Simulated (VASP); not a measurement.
# Ca: single point with r2SCAN

Crystal: Ca.

```
CELL_PARAMETERS angstrom
-2.20640 2.20640 2.27360
2.20640 -2.20640 2.27360
2.20640 2.20640 -2.27360
ATOMIC_POSITIONS crystal
Ca 0.00000 0.00000 0.00000
```

This cell differs from its parent crystal: strain -0.015 along x and y, +0.015 along z.

* Program: VASP 6.6.1
* Task: single point
* Functional: r2SCAN
* Potentials or basis: VASP PAW PBE potentials, release 64 (Ca_sv)
* Cutoff: 520 eV
* k mesh: 16 × 16 × 16
* Occupations: gaussian, width 0.15 eV
* Spin: no spin polarisation
* Dipole correction: no
* Further INCAR settings: ALGO = Normal; EDIFF = 1e-06; NBANDS = 11

- Pressure: -0.3 GPa
- Band gap on the k mesh: zero (bands 5 and 6 overlap by 0.58 eV)

Levels at points of the mesh, in eV from the Fermi level:
| k point | band 2 | band 3 | band 4 | band 5 | band 6 | band 7 | band 8 | band 9 |
| --- | --- | --- | --- | --- | --- | --- | --- | --- |
| (0.00, 0.00, 0.00) | -23.98 | -23.98 | -23.98 | -4.24 | 2.55 | 2.55 | 2.69 | 3.55 |
| (0.50, 0.00, 0.00) | -24.11 | -24.02 | -23.98 | -0.86 | -0.21 | 1.65 | 3.48 | 3.91 |
| (0.50, 0.50, 0.00) | -24.11 | -24.02 | -23.98 | -0.79 | -0.10 | 1.48 | 3.65 | 3.97 |
| (0.50, 0.50, 0.50) | -24.07 | -24.07 | -24.07 | 0.15 | 0.22 | 3.64 | 4.16 | 4.16 |

Wall time 8.7 min on 1 thread of AMD EPYC 7R43 64-Core Processor (Zen 3), on a shared host, peak memory 0.27 GiB.

Caveat: the cell differs from its parent crystal (strain -0.015 along x and y, +0.015 along z); the PAW data sets were made with another functional, which shifts forces and pressure a little.
